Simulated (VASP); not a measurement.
Write the native input for VASP 6.6.1 that does the following.

* Task: single point
* Functional: PBE
* Dispersion: D3(BJ)
* Potentials or basis: VASP PAW PBE potentials, release 64 (Ga_d, As, H)
* Cutoff: 400 eV
* k mesh: 9 × 9 × 1
* Occupations: gaussian, width 0.05 eV
* Spin: collinear spin
* Starting moments: [0.0, 0.0, 1.0] μB
* Dipole correction: yes
* Further INCAR settings: ALGO = Normal; EDIFF = 1e-06; NBANDS = 20; NELMDL = -8

The structure of GaAsH lies in POSCAR:

```
GaAsH
1.0
    4.0241507464      0.0000000000      0.0000000000
   -2.0120753732      3.4850167751      0.0000000000
    0.0000000000      0.0000000000     16.0876032305
Ga As H
1 1 1
Direct
    0.3333333333      0.6666666667      0.2851638721
    0.6666666667      0.3333333333      0.2486386532
    0.5555555556      1.3333333333      0.3427649252
```

One way to write it, as run:

INCAR

```
PREC     = Accurate       # precision mode
ENCUT    = 400            # plane-wave cutoff, eV
EDIFF    = 1E-6           # SCF threshold, eV
ISMEAR   = 0              # smearing method
SIGMA    = 0.05           # smearing width, eV
LREAL    = False          # projectors in reciprocal space
LASPH    = True           # aspherical terms in the spheres
NELM     = 200            # most SCF steps
ALGO     = Normal         # electronic algorithm
ISIF     = 2              # what is computed and relaxed
LWAVE    = False          # write WAVECAR
LCHARG   = False          # write CHGCAR
ISPIN    = 2              # spin polarisation
MAGMOM   = 0 0 1          # initial moments
LORBIT   = 11             # projections on sites
LDIPOL   = True         
IDIPOL   = 3            
DIPOL    = 0.5 0.5 0.292
GGA      = PE             # functional
IVDW     = 12             # dispersion correction
NBANDS   = 20             # bands
GGA_COMPAT= False        
NELMDL   = -8
```

KPOINTS

```
regular mesh
0
Gamma
  9 9 1
```

Potentials or basis: VASP PAW PBE potentials, release 64 (Ga_d, As, H).

Launch:

```console
$ cat potpaw_PBE.64/Ga_d/POTCAR potpaw_PBE.64/As/POTCAR potpaw_PBE.64/H/POTCAR > POTCAR
$ mpirun -np 1 vasp_std > vasp.out
```

Results of the run:

```json
{"Largest force": "0.568 eV/Å", "Net moment": "0.50 μB per cell", "Site moments": "Ga +0.16; As +0.05; H +0.01 μB", "Valence electrons inside the program's atomic spheres": "Ga 11.70; As 2.87; H 0.53", "Dispersion energy per atom": "-0.108 eV"}
```

Caveat: a moment this small can come from the mesh or the smearing.

It took 11 min on 1 thread of Oxide Virtual Turin-like Processor, with other jobs on the host, peak memory 0.44 GiB.
